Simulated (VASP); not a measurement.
# SiC (P1) in VASP: single point with r2SCAN

Aim: the single point of SiC with r2SCAN.

Program: VASP 6.6.1. These are calculated values, not measurements. Logs are shortened: lines on timing, memory, paths and dates and some standing lists are left out, and cuts for length are marked.

## (1) The cell of the first run

The typed cell holds 4 atoms: a = 3.076 Å, b = 3.076 Å, c = 5.048 Å, α = 90.00°, β = 90.00°, γ = 120.00°.

## (2) Single point, r2SCAN (atom 1 (Si) moved by (-0.100, -0.100) A along [1 1 0] and z)

Contents of POSCAR:

```
SiC
1.0
    3.0759982064      0.0000000000      0.0000000000
   -1.5379991032      2.6638925888      0.0000000000
    0.0000000000      0.0000000000      5.0480000000
Si C
2 2
Direct
    0.2970733944      0.6401225491     -0.0198098257
    0.6666666667      0.3333333333      0.5000000000
    0.3333333333      0.6666666667      0.3850000000
    0.6666666667      0.3333333333      0.8850000000
```

Contents of INCAR.step1:

```
SYSTEM = SiC
PREC = Accurate ; ENCUT = 520
ISMEAR = 0 ; SIGMA = 0.05
LREAL = .False. ; LASPH = .True.
NELM = 80 ; NBANDS = 16
GGA = PE ; ALGO = Normal
EDIFF = 1E-4 ; LWAVE = .True.
LCHARG = .False.
```

Contents of INCAR.step2:

```
SYSTEM = SiC
PREC = Accurate ; ENCUT = 520
EDIFF = 1E-6 ; ISMEAR = 0
SIGMA = 0.05 ; LREAL = .False.
LASPH = .True. ; NELM = 80
ALGO = Normal ; ISIF = 2
LWAVE = .False. ; LCHARG = .False.
METAGGA = R2SCAN ; LMIXTAU = .True.
NBANDS = 16 ; ISTART = 1
```

Contents of KPOINTS:

```
Automatic mesh
0
Gamma
  12 12 6
  0 0 0
```

Potentials or basis: VASP PAW PBE potentials, release 64 (Si, C).

Run with:

```sh
cat potpaw_PBE.64/Si/POTCAR potpaw_PBE.64/C/POTCAR > POTCAR
cp INCAR.step1 INCAR
mpirun -np 1 vasp_std > vasp.out
cp INCAR.step2 INCAR
mpirun -np 1 vasp_std > vasp.out
```

OUTCAR:

```text
SYSTEM = SiC
   PREC = Accurate
   ENCUT = 520
   EDIFF = 1E-6
   ISMEAR = 0
   LREAL = .False.
   LASPH = .True.
   NELM = 80
   ISIF = 2
   METAGGA = R2SCAN
   ISTART = 1

 ion  position               nearest neighbor table
   1  0.297  0.640  0.980-   4 1.75   4 1.87   4 1.91   3 2.05   2 2.95   2 3.02   2 3.05   2 3.12

   2  0.667  0.333  0.500-   3 1.87   3 1.87   3 1.87   4 1.94   1 2.95   1 3.02   1 3.05   1 3.12

   3  0.333  0.667  0.385-   2 1.87   2 1.87   2 1.87   1 2.05
   4  0.667  0.333  0.885-   1 1.75   1 1.87   1 1.91   2 1.94

  LATTYP: Found a hexagonal cell.
 ALAT       =     3.0759982064
 C/A-ratio  =     1.6410932846

  Lattice vectors:

 A1 = (   3.0759982064,   0.0000000000,   0.0000000000)
 A2 = (  -1.5379991032,   2.6638925888,   0.0000000000)
 A3 = (   0.0000000000,   0.0000000000,   5.0480000000)

Analysis of symmetry for initial positions (statically):
=====================================================================
 Subroutine PRICEL returns:
 Original cell was already a primitive cell.

 Routine SETGRP: Setting up the symmetry group for a
 hexagonal supercell.

 Subroutine GETGRP returns: Found  1 space group operations
 (whereof  1 operations were pure point group operations)
 out of a pool of 24 trial point group operations.

The static configuration has the point symmetry C_1 .

Analysis of symmetry for dynamics (positions and initial velocities):
=====================================================================
 Subroutine PRICEL returns:
 Original cell was already a primitive cell.

 Routine SETGRP: Setting up the symmetry group for a
 hexagonal supercell.

 Subroutine GETGRP returns: Found  1 space group operations
 (whereof  1 operations were pure point group operations)
 out of a pool of 24 trial point group operations.

The dynamic configuration has the point symmetry C_1 .

 Subroutine INISYM returns: Found  1 space group operations
 (whereof  1 operations are pure point group operations),
 and found     1 'primitive' translations

----------------------------------------------------------------------------------------

                                     Primitive cell

  volume of cell :      41.3640

  direct lattice vectors                    reciprocal lattice vectors
     3.075998206  0.000000000  0.000000000     0.325097719  0.187695255  0.000000000
    -1.537999103  2.663892589  0.000000000     0.000000000  0.375390511  0.000000000
     0.000000000  0.000000000  5.048000000     0.000000000  0.000000000  0.198098257

  length of vectors
     3.075998206  3.075998206  5.048000000     0.375390511  0.375390511  0.198098257

  position of ions in fractional coordinates (direct lattice)
     0.297073394  0.640122549  0.980190174
     0.666666667  0.333333333  0.500000000
     0.333333333  0.666666667  0.385000000
     0.666666667  0.333333333  0.885000000

  ion indices of the primitive-cell ions
   primitive index   ion index
                 1           1
                 2           2
                 3           3
                 4           4

----------------------------------------------------------------------------------------

 KPOINTS: Automatic mesh

Automatic generation of k-mesh.
 Grid dimensions read from file:
 generate k-points for:   12   12    6

 Generating k-lattice:

  Cartesian coordinates                     Fractional coordinates (reciprocal lattice)
     0.027091477  0.015641271  0.000000000     0.083333333 -0.000000000  0.000000000
     0.000000000  0.031282543  0.000000000     0.000000000  0.083333333  0.000000000
     0.000000000  0.000000000  0.033016376     0.000000000  0.000000000  0.166666667

  Length of vectors
     0.031282543  0.031282543  0.033016376

  Shift w.r.t. Gamma in fractional coordinates (k-lattice)
     0.000000000  0.000000000  0.000000000

 Subroutine IBZKPT returns following result:
 ===========================================

 Found    436 irreducible k-points:

 Following reciprocal coordinates:
            Coordinates               Weight
  0.000000  0.000000  0.000000      1.000000
  0.083333 -0.000000  0.000000      2.000000
  0.000000  0.083333  0.000000      2.000000
 -0.083333  0.083333  0.000000      2.000000
  0.166667 -0.000000  0.000000      2.000000
  0.000000  0.166667  0.000000      2.000000
[... 16 lines left out ...]
  0.166667  0.083333  0.000000      2.000000
 -0.083333  0.250000  0.000000      2.000000
 [... further k-points ...]
   k-points           NKPTS =    436   k-points in BZ     NKDIM =    436   number of bands    NBANDS=     16
   number of dos      NEDOS =    301   number of ions     NIONS =      4
   total plane-waves  NPLWV =  23040
   dimension x,y,z NGX =    24 NGY =   24 NGZ =   40
   dimension x,y,z NGXF=    48 NGYF=   48 NGZF=   80
   ions per type =               2   2
   NGX,Y,Z   is equivalent  to a cutoff of  12.97, 12.97, 13.17 a.u.
   NGXF,Y,Z  is equivalent  to a cutoff of  25.94, 25.94, 26.35 a.u.
 SYSTEM =  SiC
   PREC   = accura    normal or accurate (medium, high low for compatibility)
   ISTART =      1    job   : 0-new  1-cont  2-samecut
   ICHARG =      0    charge: 1-file 2-atom 10-const
   ISPIN  =      1    spin polarized calculation?
   LNONCOLLINEAR =      F non collinear calculations
   LSORBIT =      F    spin-orbit coupling
   LASPH  =      T    aspherical Exc in radial PAW
   ENCUT  =  520.0 eV  38.22 Ry    6.18 a.u.   5.72  5.72  9.39*2*pi/ulx,y,z
   NELM   =     80;   NELMIN=  2; NELMDL=  0     # of ELM steps
   EDIFF  = 0.1E-05   stopping-criterion for ELM
   LREAL  =      F    real-space projection
   EDIFFG = 0.1E-04   stopping-criterion for IOM
   NSW    =      0    number of steps for IOM
   IBRION =     -1    ionic relax: 0-MD 1-quasi-New 2-CG
   NFREE  =      0    steps in history (QN), initial steepest desc. (CG)
   ISIF   =      2    stress and relaxation
   ISYM   =      2    0-nonsym 1-usesym 2-fastsym
   POTIM  = 0.5000    time-step for ionic-motion
   TEBEG  =    0.0;   TEEND  =   0.0 temperature during run
   PSTRESS=    0.0 pullay stress
   NELECT =      16.0000    total number of electrons
   NUPDOWN=      -1.0000    fix difference up-down
   EMIN   =  10.00;   EMAX   =-10.00  energy-range for DOS
   EFERMI =   0.00;   METHOD = LEGACY
   ISMEAR =     0;   SIGMA  =   0.05  broadening in eV -4-tet -1-fermi 0-gaus
   EFERMI_NEDOS =   21; number of points for ismear=-14 and -15
   IALGO  =     38    algorithm
   IMIX   =      4    mixing-type and parameters
     AMIX     =   0.40;   BMIX     =  1.00
     AMIX_MAG =   1.60;   BMIX_MAG =  1.00
  volume/ion in A,a.u.               =      10.34        69.78
  Fermi-wavevector in a.u.,A,eV,Ry     =   1.192818  2.254099 19.358564  1.422814
  Thomas-Fermi vector in A             =   2.328847
   LORBIT       =      0    0 simple, 1 ext, 2 COOP (PROOUT), +10 PAW based schemes
   METAGGA = R2SCAN    functional components
   LHFCALC =     F    Hartree Fock is set to
   AEXX    =    0.0000 exact exchange contribution
   IVDW    =     0    specifies the selected vdW correction
   LEPSILON=     F    determine dielectric tensor
   LRPA    =     F    only Hartree local field effects (RPA)
 non-spin polarized calculation
 Gauss-broadening in eV      SIGMA  =   0.05
  energy-cutoff  :      520.00
  volume of cell :       41.36
 maximum number of plane-waves:      1132
   NGX = 11   NGY = 11   NGZ = 19

 number of electron      15.9999999 magnetization

 Free energy of the ion-electron system (eV)
  ---------------------------------------------------
  ext. energy  EPLUGINS =         0.00000000
  ---------------------------------------------------
  free energy    TOTEN  =       -38.27856034 eV

  energy without entropy =      -38.27856034  energy(sigma->0) =      -38.27856034

 E-fermi :   8.8422     XC(G=0): -11.9246

 val. band max:        8.5942876521   @ k =   0.0000   0.0000   0.0000
 cond. band min:      11.1449969837   @ k =   0.0000   0.5000   0.0000
 fundamental gap:      2.5507093316
 Fermi energy:         8.8421509642

 k-point     1 :       0.0000    0.0000    0.0000
  band No.  band energies     occupation
      1      -8.2879      2.00000
      2      -4.7033      2.00000
      3      -0.5406      2.00000
      4       6.0654      2.00000
      5       6.7361      2.00000
      6       7.8727      2.00000
[... 8 lines left out ...]
     15      17.7174      0.00000
     16      20.2010      0.00000

 k-point     2 :       0.0833   -0.0000    0.0000
  band No.  band energies     occupation
      1      -8.1625      2.00000
      2      -4.5961      2.00000
      3      -0.4225      2.00000
      4       5.4607      2.00000
      5       6.5014      2.00000
      6       7.3831      2.00000
[... 8 lines left out ...]
     15      17.6859      0.00000
     16      19.2394      0.00000

 k-point     3 :       0.0000    0.0833    0.0000
  band No.  band energies     occupation
      1      -8.1638      2.00000
      2      -4.5967      2.00000
      3      -0.4238      2.00000
      4       5.7459      2.00000
      5       6.1775      2.00000
      6       7.5537      2.00000
[... 8 lines left out ...]
     15      18.0171      0.00000
     16      19.3905      0.00000

 k-point     4 :      -0.0833    0.0833    0.0000
  band No.  band energies     occupation
      1      -8.1635      2.00000
      2      -4.5965      2.00000
      3      -0.4234      2.00000
      4       5.6264      2.00000
      5       6.3081      2.00000
      6       7.5011      2.00000
[... 8 lines left out ...]
     15      17.9782      0.00000
     16      19.3143      0.00000
[... 324 lines left out ...]
 k-point    22 :      -0.1667    0.0833    0.0000
  band No.  band energies     occupation
      1      -7.9139      2.00000
      2      -4.3864      2.00000
      3      -0.1913      2.00000
      4       4.5729      2.00000
      5       5.8918      2.00000
      6       6.7633      2.00000
[... 8 lines left out ...]
     15      18.4103      0.00000
     16      18.8729      0.00000

 k-point    23 :       0.1667    0.0833    0.0000
  band No.  band energies     occupation
      1      -7.4242      2.00000
      2      -3.9899      2.00000
      3       0.2445      2.00000
      4       3.2200      2.00000
      5       4.9591      2.00000
      6       5.7580      2.00000
[... 8 lines left out ...]
     15      18.5697      0.00000
     16      19.4421      0.00000

 k-point    24 :      -0.0833    0.2500    0.0000
  band No.  band energies     occupation
      1      -7.4345      2.00000
      2      -3.9933      2.00000
      3       0.2390      2.00000
      4       3.5639      2.00000
      5       4.6991      2.00000
      6       5.8269      2.00000
[... 8 lines left out ...]
     15      18.6720      0.00000
     16      19.6497      0.00000

 [... further k-points ...]
[... 5 lines left out ...]
  --------------------------------------------------------------------------------------
  -------------------------------------------------------------------------------------
  Total        2.0575700      0.3568158     -0.9761223      0.9659879      0.3720825      0.5267419
  in kB       79.6971996     13.8207801    -37.8087799     37.4162384     14.4121147     20.4026375
  external PRESSURE =      18.5697333 kB  Pullay stress =       0.0000000 kB

 VOLUME and BASIS-vectors are now :
 -----------------------------------------------------------------------------
  energy-cutoff  :      520.00
  volume of cell :       41.36
      direct lattice vectors                 reciprocal lattice vectors
     3.075998206  0.000000000  0.000000000     0.325097719  0.187695255  0.000000000
    -1.537999103  2.663892589  0.000000000     0.000000000  0.375390511  0.000000000
     0.000000000  0.000000000  5.048000000     0.000000000  0.000000000  0.198098257

 POSITION                                       TOTAL-FORCE (eV/Angst)
 -----------------------------------------------------------------------------------
     -0.07071      1.70522      4.94800         2.177762      1.817643      2.994583
      1.53800      0.88796      2.52400        -0.038055     -0.036333     -0.150957
     -0.00000      1.77593      1.94348        -0.161676     -0.164098     -1.090283
      1.53800      0.88796      4.46748        -1.978031     -1.617212     -1.753343
 -----------------------------------------------------------------------------------
    total drift:                                0.000030      0.000061      0.000717

  FREE ENERGIE OF THE ION-ELECTRON SYSTEM (eV)
  ---------------------------------------------------
  free  energy   TOTEN  =       -38.2785603379 eV

  energy  without entropy=      -38.2785603379  energy(sigma->0) =      -38.27856034
```

Run time: 7.7 min. Hardware: 1 thread of Intel Xeon Platinum 8375C at 2.90GHz (Ice Lake), shared host; peak memory 0.35 GiB.

What came out:

```
Free energy            : -38.2786 eV
Pressure               : 1.9 GPa
Largest force          : 4.125 eV/Å
Band gap on the k mesh : 2.55 eV (least direct gap 4.53 eV)
```

Forces on the atoms (eV/Å):
```
Si   2.178  1.818  2.995
Si  -0.038 -0.036 -0.151
C   -0.162 -0.164 -1.090
C   -1.978 -1.617 -1.753
```

Stress tensor (GPa, compression positive):
```
 7.97  3.74  2.04
 3.74  1.38  1.44
 2.04  1.44 -3.78
```

Levels at points of the mesh, in eV from the valence-band top:
```csv
k point,band 5,band 6,band 7,band 8,band 9,band 10,band 11,band 12
"(0.00, 0.00, 0.00)",-1.86,-0.72,-0.50,0.00,4.76,6.22,6.42,6.95
"(0.50, 0.00, 0.00)",-5.64,-4.02,-3.61,-1.83,2.75,4.52,7.08,7.67
"(0.00, 0.50, 0.00)",-5.85,-4.29,-3.31,-2.01,2.55,4.38,6.96,7.65
"(0.50, 0.50, 0.00)",-5.80,-4.19,-3.38,-1.96,2.57,4.39,6.96,7.68
"(0.00, 0.00, 0.50)",-2.28,-1.44,-1.04,-1.01,5.65,6.21,6.71,7.47
"(0.50, 0.00, 0.50)",-3.38,-2.82,-2.79,-2.32,3.08,3.32,5.01,5.31
"(0.00, 0.50, 0.50)",-3.83,-2.88,-2.80,-2.36,3.19,3.40,5.06,5.16
"(0.50, 0.50, 0.50)",-3.69,-2.88,-2.78,-2.33,3.15,3.37,5.03,5.19
```

Caveat: the cell differs from its parent crystal (atom 1 (Si) moved by (-0.100, -0.100) A along [1 1 0] and z); the stress differs along the axes, from -4 to 8 GPa; the PAW data sets were made with another functional, which shifts forces and pressure a little.
